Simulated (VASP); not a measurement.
# LaHg2 (P6/mmm) in VASP: further runs

The runs below take LaHg2 through single point, with LDA.

Program: VASP 6.6.1. These are calculated values, not measurements. Logs are shortened: lines on timing, memory, paths and dates and some standing lists are left out, and cuts for length are marked.

### Step 1. The cell of the first run

It takes space group P6/mmm (No. 191, hexagonal). Conventional cell: a = 4.859 Å, b = 4.859 Å, c = 3.640 Å, α = 90.00°, β = 90.00°, γ = 120.00°. La (site symmetry 6/mmm) has 12 Hg at 3.34 Å and 2 La at 3.64 Å within 4.4 Å. Within 3.7 Å of Hg (site symmetry -6m2) lie 5 Hg at 2.81 to 3.64 Å and 6 La at 3.34 Å.

### Step 2. Single point, LDA (equal xx and yy strain of -2 %)

File INCAR:

```
ALGO = Normal
EDIFF = 1E-7
ENCUT = 520
ISIF = 2
ISMEAR = -1
LASPH = True
LCHARG = False
LREAL = False
LWAVE = False
NBANDS = 24
NELM = 60
PREC = Accurate
SIGMA = 0.08
```

File KPOINTS:

```
k-points
0
Gamma
  8 8 9
```

File POSCAR:

```
LaHg2
1.0
    4.8588383229      0.0000000000      0.0000000000
   -2.4294191615      4.2078774206      0.0000000000
    0.0000000000      0.0000000000      3.6400000000
La Hg
1 2
Direct
    0.0000000000      0.0000000000      0.0000000000
    0.3333333333      0.6666666667      0.5000000000
    0.6666666667      0.3333333333      0.5000000000
```

Potentials or basis: VASP PAW LDA potentials, release 64 (La, Hg).

Run with:

```bash
$ cat potpaw_LDA.64/La/POTCAR potpaw_LDA.64/Hg/POTCAR > POTCAR
$ mpirun -np 1 vasp_std > vasp.out
```

OUTCAR:

```text
EDIFF = 1E-7
   ENCUT = 520
   ISIF = 2
   ISMEAR = -1
   LASPH = True
   LREAL = False
   NELM = 60
   PREC = Accurate

 ion  position               nearest neighbor table
   1  0.000  0.000  0.000-   2 3.34   3 3.34   2 3.34   3 3.34   3 3.34   3 3.34   2 3.34   2 3.34
                             3 3.34   3 3.34   2 3.34   2 3.34
   2  0.333  0.667  0.500-   3 2.81   3 2.81   3 2.81   1 3.34   1 3.34   1 3.34   1 3.34   1 3.34
                             1 3.34
   3  0.667  0.333  0.500-   2 2.81   2 2.81   2 2.81   1 3.34   1 3.34   1 3.34   1 3.34   1 3.34
                             1 3.34

  LATTYP: Found a hexagonal cell.
 ALAT       =     4.8588383229
 C/A-ratio  =     0.7491502615

  Lattice vectors:

 A1 = (   4.8588383229,   0.0000000000,   0.0000000000)
 A2 = (  -2.4294191615,   4.2078774206,   0.0000000000)
 A3 = (   0.0000000000,   0.0000000000,   3.6400000000)

Analysis of symmetry for initial positions (statically):
=====================================================================
 Subroutine PRICEL returns:
 Original cell was already a primitive cell.

 Routine SETGRP: Setting up the symmetry group for a
 hexagonal supercell.

 Subroutine GETGRP returns: Found 24 space group operations
 (whereof 24 operations were pure point group operations)
 out of a pool of 24 trial point group operations.

The static configuration has the point symmetry D_6h.

Analysis of symmetry for dynamics (positions and initial velocities):
=====================================================================
 Subroutine PRICEL returns:
 Original cell was already a primitive cell.

 Routine SETGRP: Setting up the symmetry group for a
 hexagonal supercell.

 Subroutine GETGRP returns: Found 24 space group operations
 (whereof 24 operations were pure point group operations)
 out of a pool of 24 trial point group operations.

The dynamic configuration has the point symmetry D_6h.

 Subroutine INISYM returns: Found 24 space group operations
 (whereof 24 operations are pure point group operations),
 and found     1 'primitive' translations

----------------------------------------------------------------------------------------

                                     Primitive cell

  volume of cell :      74.4212

  direct lattice vectors                    reciprocal lattice vectors
     4.858838323  0.000000000  0.000000000     0.205810511  0.118824754  0.000000000
    -2.429419161  4.207877421  0.000000000     0.000000000  0.237649508  0.000000000
     0.000000000  0.000000000  3.640000000     0.000000000  0.000000000  0.274725275

  length of vectors
     4.858838323  4.858838323  3.640000000     0.237649508  0.237649508  0.274725275

  position of ions in fractional coordinates (direct lattice)
     0.000000000  0.000000000  0.000000000
     0.333333333  0.666666667  0.500000000
     0.666666667  0.333333333  0.500000000

  ion indices of the primitive-cell ions
   primitive index   ion index
                 1           1
                 2           2
                 3           3

----------------------------------------------------------------------------------------

 KPOINTS: k-points

Automatic generation of k-mesh.
 Grid dimensions read from file:
 generate k-points for:    8    8    9

 Generating k-lattice:

  Cartesian coordinates                     Fractional coordinates (reciprocal lattice)
     0.025726314  0.014853094  0.000000000     0.125000000  0.000000000  0.000000000
     0.000000000  0.029706189  0.000000000     0.000000000  0.125000000  0.000000000
     0.000000000  0.000000000  0.030525031     0.000000000  0.000000000  0.111111111

  Length of vectors
     0.029706189  0.029706189  0.030525031

  Shift w.r.t. Gamma in fractional coordinates (k-lattice)
     0.000000000  0.000000000  0.000000000

 Subroutine IBZKPT returns following result:
 ===========================================

 Found     50 irreducible k-points:

 Following reciprocal coordinates:
            Coordinates               Weight
  0.000000  0.000000  0.000000      1.000000
  0.125000  0.000000  0.000000      6.000000
  0.250000  0.000000  0.000000      6.000000
  0.375000  0.000000  0.000000      6.000000
  0.500000  0.000000  0.000000      3.000000
  0.125000  0.125000  0.000000      6.000000
[... 16 lines left out ...]
  0.250000  0.000000  0.222222     12.000000
  0.375000  0.000000  0.222222     12.000000
 [... further k-points ...]
   k-points           NKPTS =     50   k-points in BZ     NKDIM =     50   number of bands    NBANDS=     24
   number of dos      NEDOS =    301   number of ions     NIONS =      3
   total plane-waves  NPLWV =  36288
   dimension x,y,z NGX =    36 NGY =   36 NGZ =   28
   dimension x,y,z NGXF=    72 NGYF=   72 NGZF=   56
   ions per type =               1   2
   NGX,Y,Z   is equivalent  to a cutoff of  12.32, 12.32, 12.79 a.u.
   NGXF,Y,Z  is equivalent  to a cutoff of  24.63, 24.63, 25.58 a.u.
 SYSTEM =  unknown system
   PREC   = accura    normal or accurate (medium, high low for compatibility)
   ISTART =      0    job   : 0-new  1-cont  2-samecut
   ICHARG =      2    charge: 1-file 2-atom 10-const
   ISPIN  =      1    spin polarized calculation?
   LNONCOLLINEAR =      F non collinear calculations
   LSORBIT =      F    spin-orbit coupling
   LASPH  =      T    aspherical Exc in radial PAW
   ENCUT  =  520.0 eV  38.22 Ry    6.18 a.u.   9.03  9.03  6.77*2*pi/ulx,y,z
   NELM   =     60;   NELMIN=  2; NELMDL= -5     # of ELM steps
   EDIFF  = 0.1E-06   stopping-criterion for ELM
   LREAL  =      F    real-space projection
   EDIFFG = 0.1E-05   stopping-criterion for IOM
   NSW    =      0    number of steps for IOM
   IBRION =     -1    ionic relax: 0-MD 1-quasi-New 2-CG
   NFREE  =      0    steps in history (QN), initial steepest desc. (CG)
   ISIF   =      2    stress and relaxation
   ISYM   =      2    0-nonsym 1-usesym 2-fastsym
   POTIM  = 0.5000    time-step for ionic-motion
   TEBEG  =    0.0;   TEEND  =   0.0 temperature during run
   PSTRESS=    0.0 pullay stress
   NELECT =      35.0000    total number of electrons
   NUPDOWN=      -1.0000    fix difference up-down
   EMIN   =  10.00;   EMAX   =-10.00  energy-range for DOS
   EFERMI =   0.00;   METHOD = LEGACY
   ISMEAR =    -1;   SIGMA  =   0.08  broadening in eV -4-tet -1-fermi 0-gaus
   EFERMI_NEDOS =   21; number of points for ismear=-14 and -15
   IALGO  =     38    algorithm
   IMIX   =      4    mixing-type and parameters
     AMIX     =   0.40;   BMIX     =  1.00
     AMIX_MAG =   1.60;   BMIX_MAG =  1.00
  volume/ion in A,a.u.               =      24.81       167.41
  Fermi-wavevector in a.u.,A,eV,Ry     =   1.273108  2.405825 22.052373  1.620804
  Thomas-Fermi vector in A             =   2.405949
   LORBIT       =      0    0 simple, 1 ext, 2 COOP (PROOUT), +10 PAW based schemes
   GGA     = CA    functional components
   LHFCALC =     F    Hartree Fock is set to
   AEXX    =    0.0000 exact exchange contribution
   IVDW    =     0    specifies the selected vdW correction
   LEPSILON=     F    determine dielectric tensor
   LRPA    =     F    only Hartree local field effects (RPA)
 non-spin polarized calculation
  energy-cutoff  :      520.00
  volume of cell :       74.42
 maximum number of plane-waves:      2023
   NGX = 19   NGY = 19   NGZ = 13

 number of electron      34.9999993 magnetization

 Free energy of the ion-electron system (eV)
  ---------------------------------------------------
  ext. energy  EPLUGINS =         0.00000000
  ---------------------------------------------------
  free energy    TOTEN  =        -9.35136335 eV

  energy without entropy =       -9.29704128  energy(sigma->0) =       -9.32420232

 E-fermi :   6.1814     XC(G=0): -11.1462

 val. band max:        6.1795474313   @ k =   0.3750   0.0000   0.1111
 cond. band min:       6.1857659506   @ k =   0.3750   0.2500   0.3333
 fundamental gap:      0.0062185193
 Fermi energy:         6.1813727877

 k-point     1 :       0.0000    0.0000    0.0000
  band No.  band energies     occupation
      1     -26.6584      2.00000
      2     -10.4484      2.00000
      3     -10.4484      2.00000
      4      -9.9996      2.00000
      5      -2.7250      2.00000
      6      -1.7611      2.00000
[... 16 lines left out ...]
     23       7.9705      0.00000
     24       8.0057      0.00000

 k-point     2 :       0.1250    0.0000    0.0000
  band No.  band energies     occupation
      1     -26.6573      2.00000
      2     -10.4761      2.00000
      3     -10.4504      2.00000
      4     -10.0007      2.00000
      5      -2.5878      2.00000
      6      -1.7955      2.00000
[... 16 lines left out ...]
     23       7.9742      0.00000
     24       7.9894      0.00000

 k-point     3 :       0.2500    0.0000    0.0000
  band No.  band energies     occupation
      1     -26.6547      2.00000
      2     -10.5397      2.00000
      3     -10.4553      2.00000
      4     -10.0035      2.00000
      5      -2.3340      2.00000
      6      -2.0383      2.00000
[... 16 lines left out ...]
     23       7.9578      0.00000
     24       7.9960      0.00000

 k-point     4 :       0.3750    0.0000    0.0000
  band No.  band energies     occupation
      1     -26.6521      2.00000
      2     -10.5990      2.00000
      3     -10.4602      2.00000
      4     -10.0063      2.00000
      5      -2.3726      2.00000
      6      -2.1133      2.00000
[... 16 lines left out ...]
     23       7.9903      0.00000
     24       7.9907      0.00000

 k-point     5 :       0.5000    0.0000    0.0000
  band No.  band energies     occupation
      1     -26.6510      2.00000
      2     -10.6224      2.00000
      3     -10.4622      2.00000
      4     -10.0075      2.00000
      5      -2.4511      2.00000
      6      -2.1579      2.00000
[... 16 lines left out ...]
     23       7.9883      0.00000
     24       8.0808      0.00000

 k-point     6 :       0.1250    0.1250    0.0000
  band No.  band energies     occupation
      1     -26.6555      2.00000
      2     -10.5183      2.00000
      3     -10.4571      2.00000
      4     -10.0026      2.00000
      5      -2.3913      2.00000
      6      -2.0046      2.00000
[... 16 lines left out ...]
     23       7.9599      0.00000
     24       7.9838      0.00000
[... 379 lines left out ...]
 k-point    21 :       0.0000    0.0000    0.2222
  band No.  band energies     occupation
      1     -26.6183      2.00000
      2     -10.4827      2.00000
      3     -10.3903      2.00000
      4     -10.3903      2.00000
      5      -2.4185      2.00000
      6      -1.7346      2.00000
[... 16 lines left out ...]
     23       7.9796      0.00000
     24       8.0467      0.00000

 k-point    22 :       0.1250    0.0000    0.2222
  band No.  band energies     occupation
      1     -26.6174      2.00000
      2     -10.4814      2.00000
      3     -10.4089      2.00000
      4     -10.3942      2.00000
      5      -2.3980      2.00000
      6      -1.8367      2.00000
[... 16 lines left out ...]
     23       7.9619      0.00000
     24       8.0118      0.00000

 k-point    23 :       0.2500    0.0000    0.2222
  band No.  band energies     occupation
      1     -26.6153      2.00000
      2     -10.4876      2.00000
      3     -10.4435      2.00000
      4     -10.4036      2.00000
      5      -2.3705      2.00000
      6      -2.0190      2.00000
[... 16 lines left out ...]
     23       7.9344      0.00000
     24       7.9547      0.00000

 k-point    24 :       0.3750    0.0000    0.2222
  band No.  band energies     occupation
      1     -26.6132      2.00000
      2     -10.5187      2.00000
      3     -10.4514      2.00000
      4     -10.4130      2.00000
      5      -2.3729      2.00000
      6      -2.1402      2.00000
[... 16 lines left out ...]
     23       7.9102      0.00000
     24       7.9484      0.00000

 [... further k-points ...]
[... 5 lines left out ...]
  --------------------------------------------------------------------------------------
  -------------------------------------------------------------------------------------
  Total        0.9620619      0.9620619     -0.7821959     -0.0000000      0.0000000      0.0000000
  in kB       20.7117457     20.7117457    -16.8395012     -0.0000000      0.0000000      0.0000000
  external PRESSURE =       8.1946634 kB  Pullay stress =       0.0000000 kB

 VOLUME and BASIS-vectors are now :
 -----------------------------------------------------------------------------
  energy-cutoff  :      520.00
  volume of cell :       74.42
      direct lattice vectors                 reciprocal lattice vectors
     4.858838323  0.000000000  0.000000000     0.205810511  0.118824754  0.000000000
    -2.429419161  4.207877421  0.000000000     0.000000000  0.237649508  0.000000000
     0.000000000  0.000000000  3.640000000     0.000000000  0.000000000  0.274725275

 POSITION                                       TOTAL-FORCE (eV/Angst)
 -----------------------------------------------------------------------------------
      0.00000      0.00000      0.00000        -0.000000     -0.000000     -0.000000
     -0.00000      2.80525      1.82000        -0.000000      0.000000      0.000000
      2.42942      1.40263      1.82000         0.000000     -0.000000     -0.000000
 -----------------------------------------------------------------------------------
    total drift:                                0.000000     -0.000000     -0.000000

  FREE ENERGIE OF THE ION-ELECTRON SYSTEM (eV)
  ---------------------------------------------------
  free  energy   TOTEN  =        -9.3513633546 eV

  energy  without entropy=       -9.2970412764  energy(sigma->0) =       -9.32420232
```

Wall time 47 s (1 thread of Intel Xeon 6975P-C (Granite Rapids), shared host); peak memory 0.22 GiB.

What came out:

```yaml
Free_energy: -9.3514 eV
Pressure: 0.8 GPa
Band_gap_on_the_k_mesh: zero (an odd number of electrons rules out a gap without spin polarisation)
```

Levels at points of the mesh, in eV from the Fermi level:
| k point | band 13 | band 14 | band 15 | band 16 | band 17 | band 18 | band 19 | band 20 | band 21 | band 22 |
| --- | --- | --- | --- | --- | --- | --- | --- | --- | --- | --- |
| (0.00, 0.00, 0.00) | -7.25 | -6.92 | -6.92 | -1.04 | -1.04 | -0.22 | -0.16 | 1.50 | 1.50 | 1.60 |
| (0.50, 0.00, 0.00) | -6.76 | -6.65 | -5.46 | -5.10 | -0.35 | -0.07 | 1.50 | 1.55 | 1.67 | 1.70 |

Caveat: the cell differs from its parent crystal (equal xx and yy strain of -2 %); spin-orbit coupling is left out, which moves the levels of the heavy elements.

### Step 3. Single point, LDA (equal xx and yy strain of -1 %)

File INCAR:

```
PREC = Accurate
ENCUT = 520
EDIFF = 1E-7
ISMEAR = -1
SIGMA = 0.08
LREAL = False
LASPH = True
NELM = 100
ALGO = Normal
ISIF = 2
LWAVE = False
LCHARG = True
GGA = CA
LELF = True
LVHAR = True
NBANDS = 24
```

File KPOINTS:

```
regular mesh
0
Gamma
  8 8 9
```

File POSCAR:

```
LaHg2
1.0
    4.9084183058      0.0000000000      0.0000000000
   -2.4542091530      4.2508149453      0.0000000000
    0.0000000000      0.0000000000      3.6400000000
La Hg
1 2
Direct
    0.0000000000      0.0000000000      0.0000000000
    0.3333333333      0.6666666667      0.5000000000
    0.6666666667      0.3333333333      0.5000000000
```

Potentials or basis: VASP PAW LDA potentials, release 64 (La, Hg).

Run with:

```bash
$ cat potpaw_LDA.64/La/POTCAR potpaw_LDA.64/Hg/POTCAR > POTCAR
$ mpirun -np 1 vasp_std > vasp.out
```

Wall time 64 s (1 thread of Intel Xeon 6975P-C (Granite Rapids), shared host); peak memory 0.24 GiB.

Results (log left out):

```yaml
Free_energy: -9.3608 eV
Pressure: -1.0 GPa
Band_gap_on_the_k_mesh: zero (an odd number of electrons rules out a gap without spin polarisation)
```

Stress tensor (GPa, compression positive):
```
-0.17  0.00  0.00
 0.00 -0.17  0.00
 0.00  0.00 -2.63
```

Levels at points of the mesh, in eV from the Fermi level:
```
           k point  band 15  band 16  band 17  band 18  band 19  band 20
(0.00, 0.00, 0.00)    -6.87    -1.04    -1.04    -0.34    -0.18     1.44
(0.50, 0.00, 0.00)    -5.41    -5.12    -0.39    -0.09     1.44     1.50
```

Caveat: the cell differs from its parent crystal (equal xx and yy strain of -1 %); spin-orbit coupling is left out, which moves the levels of the heavy elements.

### Step 4. Single point, LDA (equal xx and yy strain of +1 %)

File INCAR:

```
PREC     = Accurate       # precision mode
ENCUT    = 520            # plane-wave cutoff, eV
EDIFF    = 1E-6           # SCF threshold, eV
ISMEAR   = -1             # smearing method
SIGMA    = 0.08           # smearing width, eV
LREAL    = F              # projectors in reciprocal space
LASPH    = T              # aspherical terms in the spheres
NELM     = 60             # most SCF steps
ALGO     = Normal         # electronic algorithm
ISIF     = 2              # what is computed and relaxed
LWAVE    = F              # write WAVECAR
LCHARG   = F              # write CHGCAR
GGA      = CA             # functional
NBANDS   = 24             # bands
```

KPOINTS is that of step 3.

File POSCAR:

```
LaHg2
1.0
    5.0075782716      0.0000000000      0.0000000000
   -2.5037891358      4.3366899947      0.0000000000
    0.0000000000      0.0000000000      3.6400000000
La Hg
1 2
Direct
    0.0000000000      0.0000000000      0.0000000000
    0.3333333333      0.6666666667      0.5000000000
    0.6666666667      0.3333333333      0.5000000000
```

Run with:

```bash
$ cat potpaw_LDA.64/La/POTCAR potpaw_LDA.64/Hg/POTCAR > POTCAR
$ mpirun -np 1 vasp_std > vasp.out
```

Wall time 63 s (1 thread of Intel Xeon 6975P-C (Granite Rapids), shared host); peak memory 0.25 GiB.

Results (log left out):

| Item | Value |
| --- | --- |
| Free energy | -9.3213 eV |
| Pressure | -4.0 GPa |
| Band gap on the k mesh | zero (an odd number of electrons rules out a gap without spin polarisation) |

Stress tensor (GPa, compression positive):
```
-3.87  0.00  0.00
 0.00 -3.87  0.00
 0.00  0.00 -4.13
```

Levels at points of the mesh, in eV from the Fermi level:
```
           k point  band 14  band 15  band 16  band 17  band 18  band 19  band 20  band 21
(0.00, 0.00, 0.00)    -6.79    -6.79    -1.03    -1.03    -0.57    -0.22     1.33     1.33
(0.50, 0.00, 0.00)    -6.58    -5.30    -5.15    -0.46    -0.12     1.33     1.39     1.51
```

Caveat: the cell differs from its parent crystal (equal xx and yy strain of +1 %); the cell stands under tension; spin-orbit coupling is left out, which moves the levels of the heavy elements.

(Part 1 of 2 ends here.)

The gap in the log of VASP goes by the Fermi energy; the results here count the filled bands.